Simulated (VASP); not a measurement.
# ZnGeSb2 (P3m1) in VASP: notebook

Aim: see how the results for ZnGeSb2 move with the level of theory and the settings. Levels: PBE, r2SCAN. Tasks: single point.

All numbers are computed with VASP 6.6.1; they aren't measurements. Logs are shortened: lines on timing, memory, paths and dates and some standing lists are left out, and cuts for length are marked.

### 1 The cell of the first run

Symmetry: P3m1, No. 156, trigonal system. The conventional cell has a = 4.323 Å, b = 4.323 Å, c = 7.088 Å, α = 90.00°, β = 90.00°, γ = 120.00°. Zn (site symmetry 3m) has 4 Sb at 2.57 to 2.72 Å within 3.4 Å. Within 3.5 Å of Ge (site symmetry 3m) lie 4 Sb at 2.63 to 2.73 Å. Within 3.6 Å of Sb (site symmetry 3m) lie 1 Zn at 2.72 Å and 3 Ge at 2.73 Å. Within 3.4 Å of Sb (site symmetry 3m) lie 3 Zn at 2.57 Å and 1 Ge at 2.63 Å.

### 2 Single point, PBE

The input, INCAR:

```
PREC = Accurate
ENCUT = 500
EDIFF = 1E-6
ISMEAR = -1
SIGMA = 0.02
LREAL = False
LASPH = True
NELM = 120
ALGO = Normal
ISIF = 2
LWAVE = False
LCHARG = False
GGA = PE
NBANDS = 26
GGA_COMPAT = False
```

The input, KPOINTS:

```
Automatic mesh
0
Gamma
  6 6 4
```

The input, POSCAR:

```
ZnGeSb2
1.0
    4.3227381778      0.0000000000      0.0000000000
   -2.1613690889      3.7436010759      0.0000000000
    0.0000000000      0.0000000000      7.0881790740
Zn Ge Sb
1 1 2
Direct
    0.3333333333      0.6666666667     -0.0214892628
    0.6666666667      0.3333333333      0.5193244833
    0.3333333333      0.6666666667      0.3622913154
    0.6666666667      0.3333333333      0.8898734642
```

Potentials or basis: VASP PAW PBE potentials, release 64 (Zn, Ge_d, Sb).

On the command line:

```sh
cat potpaw_PBE.64/Zn/POTCAR potpaw_PBE.64/Ge_d/POTCAR potpaw_PBE.64/Sb/POTCAR > POTCAR
mpirun -np 1 vasp_std > vasp.out
```

OUTCAR:

```text
PREC = Accurate
   ENCUT = 500
   EDIFF = 1E-6
   ISMEAR = -1
   LREAL = False
   LASPH = True
   NELM = 120
   ISIF = 2
   GGA = PE

 ion  position               nearest neighbor table
   1  0.333  0.667  0.979-   4 2.57   4 2.57   4 2.57   3 2.72
   2  0.667  0.333  0.519-   4 2.63   3 2.73   3 2.73   3 2.73
   3  0.333  0.667  0.362-   1 2.72   2 2.73   2 2.73   2 2.73
   4  0.667  0.333  0.890-   1 2.57   1 2.57   1 2.57   2 2.63

  LATTYP: Found a hexagonal cell.
 ALAT       =     4.3227381778
 C/A-ratio  =     1.6397428626

  Lattice vectors:

 A1 = (   4.3227381778,   0.0000000000,   0.0000000000)
 A2 = (  -2.1613690889,   3.7436010759,   0.0000000000)
 A3 = (   0.0000000000,   0.0000000000,   7.0881790740)

Analysis of symmetry for initial positions (statically):
=====================================================================
 Subroutine PRICEL returns:
 Original cell was already a primitive cell.

 Routine SETGRP: Setting up the symmetry group for a
 hexagonal supercell.

 Subroutine GETGRP returns: Found  6 space group operations
 (whereof  6 operations were pure point group operations)
 out of a pool of 24 trial point group operations.

The static configuration has the point symmetry C_3v.

Analysis of symmetry for dynamics (positions and initial velocities):
=====================================================================
 Subroutine PRICEL returns:
 Original cell was already a primitive cell.

 Routine SETGRP: Setting up the symmetry group for a
 hexagonal supercell.

 Subroutine GETGRP returns: Found  6 space group operations
 (whereof  6 operations were pure point group operations)
 out of a pool of 24 trial point group operations.

The dynamic configuration has the point symmetry C_3v.

 Subroutine INISYM returns: Found  6 space group operations
 (whereof  6 operations are pure point group operations),
 and found     1 'primitive' translations

----------------------------------------------------------------------------------------

                                     Primitive cell

  volume of cell :     114.7052

  direct lattice vectors                    reciprocal lattice vectors
     4.322738178  0.000000000  0.000000000     0.231334853  0.133561240  0.000000000
    -2.161369089  3.743601076  0.000000000     0.000000000  0.267122479  0.000000000
     0.000000000  0.000000000  7.088179074     0.000000000  0.000000000  0.141079957

  length of vectors
     4.322738178  4.322738178  7.088179074     0.267122479  0.267122479  0.141079957

  position of ions in fractional coordinates (direct lattice)
     0.333333333  0.666666667  0.978510737
     0.666666667  0.333333333  0.519324483
     0.333333333  0.666666667  0.362291315
     0.666666667  0.333333333  0.889873464

  ion indices of the primitive-cell ions
   primitive index   ion index
                 1           1
                 2           2
                 3           3
                 4           4

----------------------------------------------------------------------------------------

 KPOINTS: Automatic mesh

Automatic generation of k-mesh.
 Grid dimensions read from file:
 generate k-points for:    6    6    4

 Generating k-lattice:

  Cartesian coordinates                     Fractional coordinates (reciprocal lattice)
     0.038555809  0.022260207  0.000000000     0.166666667  0.000000000  0.000000000
     0.000000000  0.044520413  0.000000000     0.000000000  0.166666667  0.000000000
     0.000000000  0.000000000  0.035269989     0.000000000  0.000000000  0.250000000

  Length of vectors
     0.044520413  0.044520413  0.035269989

  Shift w.r.t. Gamma in fractional coordinates (k-lattice)
     0.000000000  0.000000000  0.000000000

 Subroutine IBZKPT returns following result:
 ===========================================

 Found     24 irreducible k-points:

 Following reciprocal coordinates:
            Coordinates               Weight
  0.000000  0.000000  0.000000      1.000000
  0.166667  0.000000  0.000000      6.000000
  0.333333  0.000000  0.000000      6.000000
  0.500000  0.000000  0.000000      3.000000
  0.166667  0.166667  0.000000      6.000000
  0.333333  0.166667  0.000000     12.000000
[... 16 lines left out ...]
  0.333333  0.166667  0.500000     12.000000
  0.333333  0.333333  0.500000      2.000000
   k-points           NKPTS =     24   k-points in BZ     NKDIM =     24   number of bands    NBANDS=     26
   number of dos      NEDOS =    301   number of ions     NIONS =      4
   total plane-waves  NPLWV =  55296
   dimension x,y,z NGX =    32 NGY =   32 NGZ =   54
   dimension x,y,z NGXF=    64 NGYF=   64 NGZF=  108
   ions per type =               1   1   2
   NGX,Y,Z   is equivalent  to a cutoff of  12.31, 12.31, 12.67 a.u.
   NGXF,Y,Z  is equivalent  to a cutoff of  24.61, 24.61, 25.33 a.u.
 SYSTEM =  unknown system
   PREC   = accura    normal or accurate (medium, high low for compatibility)
   ISTART =      0    job   : 0-new  1-cont  2-samecut
   ICHARG =      2    charge: 1-file 2-atom 10-const
   ISPIN  =      1    spin polarized calculation?
   LNONCOLLINEAR =      F non collinear calculations
   LSORBIT =      F    spin-orbit coupling
   LASPH  =      T    aspherical Exc in radial PAW
   ENCUT  =  500.0 eV  36.75 Ry    6.06 a.u.   7.88  7.88 12.92*2*pi/ulx,y,z
   NELM   =    120;   NELMIN=  2; NELMDL= -5     # of ELM steps
   EDIFF  = 0.1E-05   stopping-criterion for ELM
   LREAL  =      F    real-space projection
   EDIFFG = 0.1E-04   stopping-criterion for IOM
   NSW    =      0    number of steps for IOM
   IBRION =     -1    ionic relax: 0-MD 1-quasi-New 2-CG
   NFREE  =      0    steps in history (QN), initial steepest desc. (CG)
   ISIF   =      2    stress and relaxation
   ISYM   =      2    0-nonsym 1-usesym 2-fastsym
   POTIM  = 0.5000    time-step for ionic-motion
   TEBEG  =    0.0;   TEEND  =   0.0 temperature during run
   PSTRESS=    0.0 pullay stress
   NELECT =      36.0000    total number of electrons
   NUPDOWN=      -1.0000    fix difference up-down
   EMIN   =  10.00;   EMAX   =-10.00  energy-range for DOS
   EFERMI =   0.00;   METHOD = LEGACY
   ISMEAR =    -1;   SIGMA  =   0.02  broadening in eV -4-tet -1-fermi 0-gaus
   EFERMI_NEDOS =   21; number of points for ismear=-14 and -15
   IALGO  =     38    algorithm
   IMIX   =      4    mixing-type and parameters
     AMIX     =   0.40;   BMIX     =  1.00
     AMIX_MAG =   1.60;   BMIX_MAG =  1.00
  volume/ion in A,a.u.               =      28.68       193.52
  Fermi-wavevector in a.u.,A,eV,Ry     =   1.112537  2.102391 16.840467  1.237739
  Thomas-Fermi vector in A             =   2.249113
   LORBIT       =      0    0 simple, 1 ext, 2 COOP (PROOUT), +10 PAW based schemes
   GGA     = PE    functional components
   LHFCALC =     F    Hartree Fock is set to
   AEXX    =    0.0000 exact exchange contribution
   IVDW    =     0    specifies the selected vdW correction
   LEPSILON=     F    determine dielectric tensor
   LRPA    =     F    only Hartree local field effects (RPA)
 non-spin polarized calculation
  energy-cutoff  :      500.00
  volume of cell :      114.71
 maximum number of plane-waves:      2952
   NGX = 15   NGY = 15   NGZ = 25

 number of electron      36.0000004 magnetization

 Free energy of the ion-electron system (eV)
  ---------------------------------------------------
  ext. energy  EPLUGINS =         0.00000000
  ---------------------------------------------------
  free energy    TOTEN  =       -13.72666877 eV

  energy without entropy =      -13.72480450  energy(sigma->0) =      -13.72573664

 E-fermi :   4.5108     XC(G=0):  -9.0605

 val. band max:        4.5094362842   @ k =   0.5000   0.0000   0.2500
 cond. band min:       4.5279149020   @ k =   0.0000   0.0000   0.5000
 fundamental gap:      0.0184786178
 Fermi energy:         4.5107891269

 k-point     1 :       0.0000    0.0000    0.0000
  band No.  band energies     occupation
      1     -20.5802      2.00000
      2     -20.5802      2.00000
      3     -20.5572      2.00000
      4     -20.5509      2.00000
      5     -20.5509      2.00000
      6      -7.4845      2.00000
[... 18 lines left out ...]
     25       9.6268      0.00000
     26      10.0026      0.00000

 k-point     2 :       0.1667    0.0000    0.0000
  band No.  band energies     occupation
      1     -20.5806      2.00000
      2     -20.5795      2.00000
      3     -20.5567      2.00000
      4     -20.5513      2.00000
      5     -20.5510      2.00000
      6      -7.2444      2.00000
[... 18 lines left out ...]
     25       9.9003      0.00000
     26      10.5294      0.00000

 k-point     3 :       0.3333    0.0000    0.0000
  band No.  band energies     occupation
      1     -20.5814      2.00000
      2     -20.5782      2.00000
      3     -20.5558      2.00000
      4     -20.5520      2.00000
      5     -20.5512      2.00000
      6      -6.5864      2.00000
[... 18 lines left out ...]
     25      10.8329      0.00000
     26      11.2580      0.00000

 k-point     4 :       0.5000    0.0000    0.0000
  band No.  band energies     occupation
      1     -20.5819      2.00000
      2     -20.5775      2.00000
      3     -20.5553      2.00000
      4     -20.5524      2.00000
      5     -20.5514      2.00000
      6      -6.0041      2.00000
[... 18 lines left out ...]
     25      11.2299      0.00000
     26      11.8155      0.00000
[... 496 lines left out ...]
      1     -20.5811      2.00000
      2     -20.5787      2.00000
      3     -20.5560      2.00000
      4     -20.5518      2.00000
      5     -20.5513      2.00000
      6      -6.6021      2.00000
[... 18 lines left out ...]
     25       9.4516      0.00000
     26      10.9638      0.00000

 k-point    23 :       0.3333    0.1667    0.5000
  band No.  band energies     occupation
      1     -20.5815      2.00000
      2     -20.5779      2.00000
      3     -20.5554      2.00000
      4     -20.5522      2.00000
      5     -20.5515      2.00000
      6      -5.8736      2.00000
[... 18 lines left out ...]
     25      10.2603      0.00000
     26      11.6218      0.00000

 k-point    24 :       0.3333    0.3333    0.5000
  band No.  band energies     occupation
      1     -20.5812      2.00000
      2     -20.5780      2.00000
      3     -20.5552      2.00000
      4     -20.5520      2.00000
      5     -20.5520      2.00000
      6      -5.4357      2.00000
[... 18 lines left out ...]
     25      10.8151      0.00000
     26      10.9756      0.00000

------------------------ aborting loop because EDIFF is reached ----------------------------------------

  FORCE on cell =-STRESS in cart. coord.  units (eV):
  Direction    XX          YY          ZZ          XY          YZ          ZX
  --------------------------------------------------------------------------------------
  -------------------------------------------------------------------------------------
  Total        1.2537601      1.2537601      1.3019221      0.0000000     -0.0000000      0.0000000
  in kB       17.5122456     17.5122456     18.1849625      0.0000000     -0.0000000      0.0000000
  external PRESSURE =      17.7364846 kB  Pullay stress =       0.0000000 kB

 VOLUME and BASIS-vectors are now :
 -----------------------------------------------------------------------------
  energy-cutoff  :      500.00
  volume of cell :      114.71
      direct lattice vectors                 reciprocal lattice vectors
     4.322738178  0.000000000  0.000000000     0.231334853  0.133561240  0.000000000
    -2.161369089  3.743601076  0.000000000     0.000000000  0.267122479  0.000000000
     0.000000000  0.000000000  7.088179074     0.000000000  0.000000000  0.141079957

 POSITION                                       TOTAL-FORCE (eV/Angst)
 -----------------------------------------------------------------------------------
     -0.00000      2.49573      6.93586         0.000000     -0.000000      0.049204
      2.16137      1.24787      3.68106        -0.000000     -0.000000     -0.079620
     -0.00000      2.49573      2.56799        -0.000000     -0.000000     -0.082138
      2.16137      1.24787      6.30758        -0.000000      0.000000      0.112554
 -----------------------------------------------------------------------------------
    total drift:                               -0.000000      0.000001      0.001023

  FREE ENERGIE OF THE ION-ELECTRON SYSTEM (eV)
  ---------------------------------------------------
  free  energy   TOTEN  =       -13.7266687726 eV

  energy  without entropy=      -13.7248044990  energy(sigma->0) =      -13.72573664
```

Wall time 42 s (1 thread of Intel Xeon (Emerald Rapids), shared host); peak memory 0.26 GiB.

Results:

| Property | Result |
| --- | --- |
| Free energy | -13.7267 eV |
| Pressure | 1.8 GPa |
| Largest force | 0.113 eV/Å |
| Band gap on the k mesh | zero (bands 18 and 19 overlap by 0.68 eV) |

Forces on the atoms (eV/Å):
```
Zn   0.000  0.000  0.049
Ge   0.000  0.000 -0.080
Sb   0.000  0.000 -0.082
Sb   0.000  0.000  0.113
```

Levels at points of the mesh, in eV from the Fermi level:
| k point | band 14 | band 15 | band 16 | band 17 | band 18 | band 19 | band 20 | band 21 | band 22 | band 23 |
| --- | --- | --- | --- | --- | --- | --- | --- | --- | --- | --- |
| (0.00, 0.00, 0.00) | -1.68 | -1.68 | -1.41 | -0.24 | 0.47 | 0.47 | 1.58 | 1.88 | 1.88 | 2.86 |
| (0.50, 0.00, 0.00) | -4.74 | -4.11 | -2.98 | -2.42 | -0.87 | 0.16 | 2.46 | 3.10 | 3.13 | 3.98 |
| (0.00, 0.00, 0.50) | -3.56 | -1.54 | -1.54 | -0.25 | 0.02 | 0.02 | 1.91 | 2.27 | 2.27 | 4.60 |
| (0.50, 0.00, 0.50) | -5.33 | -2.78 | -2.73 | -1.88 | -1.35 | 0.08 | 0.96 | 2.37 | 2.79 | 4.24 |

Caveat: spin-orbit coupling is left out, which moves the levels of the heavy elements.

### 3 Single point, r2SCAN

POSCAR is that of step 2.

The input, INCAR.step1:

```
PREC     = Accurate       # precision mode
ENCUT    = 550            # plane-wave cutoff, eV
ISMEAR   = -1             # smearing method
SIGMA    = 0.02           # smearing width, eV
LREAL    = False          # projectors in reciprocal space
LASPH    = True           # aspherical terms in the spheres
NELM     = 120            # most SCF steps
NBANDS   = 26             # bands
GGA      = PE             # functional
ALGO     = Normal         # electronic algorithm
EDIFF    = 1E-5           # SCF threshold, eV
LWAVE    = True           # write WAVECAR
LCHARG   = False          # write CHGCAR
GGA_COMPAT= False
```

The input, INCAR.step2:

```
PREC     = Accurate       # precision mode
ENCUT    = 550            # plane-wave cutoff, eV
EDIFF    = 1E-6           # SCF threshold, eV
ISMEAR   = -1             # smearing method
SIGMA    = 0.02           # smearing width, eV
LREAL    = False          # projectors in reciprocal space
LASPH    = True           # aspherical terms in the spheres
NELM     = 120            # most SCF steps
ALGO     = Normal         # electronic algorithm
ISIF     = 2              # what is computed and relaxed
LWAVE    = False          # write WAVECAR
LCHARG   = False          # write CHGCAR
METAGGA  = R2SCAN         # meta-GGA
LMIXTAU  = True         
NBANDS   = 26             # bands
ISTART   = 1            
GGA_COMPAT= False
```

KPOINTS is that of step 2.

Potentials or basis: VASP PAW PBE potentials, release 64 (Zn, Ge_d, Sb).

On the command line:

```sh
cat potpaw_PBE.64/Zn/POTCAR potpaw_PBE.64/Ge_d/POTCAR potpaw_PBE.64/Sb/POTCAR > POTCAR
cp INCAR.step1 INCAR
mpirun -np 1 vasp_std > vasp.out
cp INCAR.step2 INCAR
mpirun -np 1 vasp_std > vasp.out
```

Run time: 4.1 min. Hardware: 1 thread of Intel Xeon (Emerald Rapids), shared host; peak memory 0.32 GiB.

The run converged. Its results:

- Free energy: -74.1110 eV
- Pressure: 0.1 GPa
- Largest force: 0.020 eV/Å
- Band gap on the k mesh: zero (bands 18 and 19 overlap by 0.59 eV)

Forces on the atoms (eV/Å):
```
Zn   0.000  0.000  0.006
Ge   0.000  0.000 -0.006
Sb   0.000  0.000 -0.020
Sb   0.000  0.000  0.020
```

Levels at points of the mesh, in eV from the Fermi level:
| k point | band 15 | band 16 | band 17 | band 18 | band 19 | band 20 | band 21 | band 22 |
| --- | --- | --- | --- | --- | --- | --- | --- | --- |
| (0.00, 0.00, 0.00) | -1.89 | -1.32 | -0.33 | 0.44 | 0.44 | 1.91 | 1.91 | 1.94 |
| (0.50, 0.00, 0.00) | -4.35 | -3.24 | -2.59 | -0.96 | 0.21 | 2.74 | 3.24 | 3.25 |
| (0.00, 0.00, 0.50) | -1.74 | -1.74 | -0.21 | -0.03 | -0.03 | 2.20 | 2.32 | 2.32 |
| (0.50, 0.00, 0.50) | -3.05 | -2.92 | -2.03 | -1.45 | 0.10 | 1.11 | 2.57 | 3.04 |

Caveat: the PAW data sets were made with another functional, which shifts forces and pressure a little; spin-orbit coupling is left out, which moves the levels of the heavy elements.

The gap in the log of VASP goes by the Fermi energy; the results here count the filled bands.